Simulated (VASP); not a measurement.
Set up this calculation in VASP 6.6.1, as the native input.

```yaml
Task: single point
Functional: PBE
Potentials_or_basis: VASP PAW PBE potentials, release 64 (Pb_d, S)
Cutoff: 500 eV
k_mesh: 8 × 8 × 8
Occupations: gaussian, width 0.02 eV
Spin: no spin polarisation
Dipole_correction: no
Further_INCAR_settings: ALGO = Normal; EDIFF = 1e-06; NBANDS = 17
```

The structure of PbS lies in POSCAR:

```
PbS
1.0
   -0.0212576960      2.9956899472      3.0082056138
    2.9956899472     -0.0212576960      3.0082056138
    2.9744322512      2.9744322512      0.0000000000
Pb S
1 1
Direct
    0.0000000000      0.0000000000      0.0000000000
    0.5000000000      0.5000000000      0.5000000000
```

This cell differs from its parent crystal: strained cell.

The input as run:

INCAR

```
PREC     = Accurate       # precision mode
ENCUT    = 500            # plane-wave cutoff, eV
EDIFF    = 1E-6           # SCF threshold, eV
ISMEAR   = 0              # smearing method
SIGMA    = 0.02           # smearing width, eV
LREAL    = False          # projectors in reciprocal space
LASPH    = True           # aspherical terms in the spheres
NELM     = 120            # most SCF steps
ALGO     = Normal         # electronic algorithm
ISIF     = 2              # what is computed and relaxed
LWAVE    = False          # write WAVECAR
LCHARG   = False          # write CHGCAR
GGA      = PE             # functional
NBANDS   = 17             # bands
GGA_COMPAT= False
```

KPOINTS

```
regular mesh
0
Gamma
  8 8 8
```

Potentials or basis: VASP PAW PBE potentials, release 64 (Pb_d, S).

Run with:

```bash
$ cat potpaw_PBE.64/Pb_d/POTCAR potpaw_PBE.64/S/POTCAR > POTCAR
$ mpirun -np 1 vasp_std > vasp.out
```

It gave:

```
Pressure               : 0.2 GPa
Band gap on the k mesh : 0.42 eV (least direct gap 0.47 eV)
```

Caveat: the cell differs from its parent crystal (strained cell); spin-orbit coupling is left out, which moves the levels of the heavy elements.

Run time: 58 s on 1 thread of Intel(R) Xeon(R) Processor (Emerald Rapids) (shared host), peak memory 0.23 GiB.
